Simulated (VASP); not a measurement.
A run of VASP 6.6.1 is set up as follows.

Contents of INCAR:

```
ALGO     = Normal         # electronic algorithm
EDIFF    = 1E-6           # SCF threshold, eV
ENCUT    = 500            # plane-wave cutoff, eV
GGA      = PE             # functional
GGA_COMPAT= False        
ISIF     = 2              # what is computed and relaxed
ISMEAR   = -1             # smearing method
LASPH    = True           # aspherical terms in the spheres
LCHARG   = True           # write CHGCAR
LELF     = True           # ELF
LREAL    = False          # projectors in reciprocal space
LVHAR    = True         
LWAVE    = False          # write WAVECAR
NBANDS   = 15             # bands
NELM     = 120            # most SCF steps
PREC     = Accurate       # precision mode
SIGMA    = 0.02           # smearing width, eV
```

KPOINTS

```
k-points
0
Gamma
  6 6 6
```

Contents of POSCAR:

```
CsCl
1.0
    0.0000000000      3.4387074060      3.5211567595
    3.4387074060      0.0000000000      3.5211567595
    3.4387074060      3.4387074060      0.0000000000
Cs Cl
1 1
Direct
    0.0000000000      0.0000000000      0.0000000000
    0.5000000000      0.5000000000      0.5000000000
```

Potentials or basis: VASP PAW PBE potentials, release 64 (Cs_sv, Cl).

Run with:

```sh
$ cat potpaw_PBE.64/Cs_sv/POTCAR potpaw_PBE.64/Cl/POTCAR > POTCAR
$ mpirun -np 1 vasp_std > vasp.out
```

(1) Estimate the pressure.

(2) What does it give for the band gap on the k mesh?

## Answers

(1) 0.9 GPa.

(2) 4.97 eV (least direct gap 5.01 eV).

Caveat: the cell differs from its parent crystal (epitaxial xy strain -1.8%); spin-orbit coupling is left out, which moves the levels of the heavy elements.

Timing: the PBE single point behind this (2 atoms in its input) took 34 s of wall time on one MPI rank of Intel Xeon Platinum 8259CL (Skylake/Cascade Lake). The host was shared with other jobs.
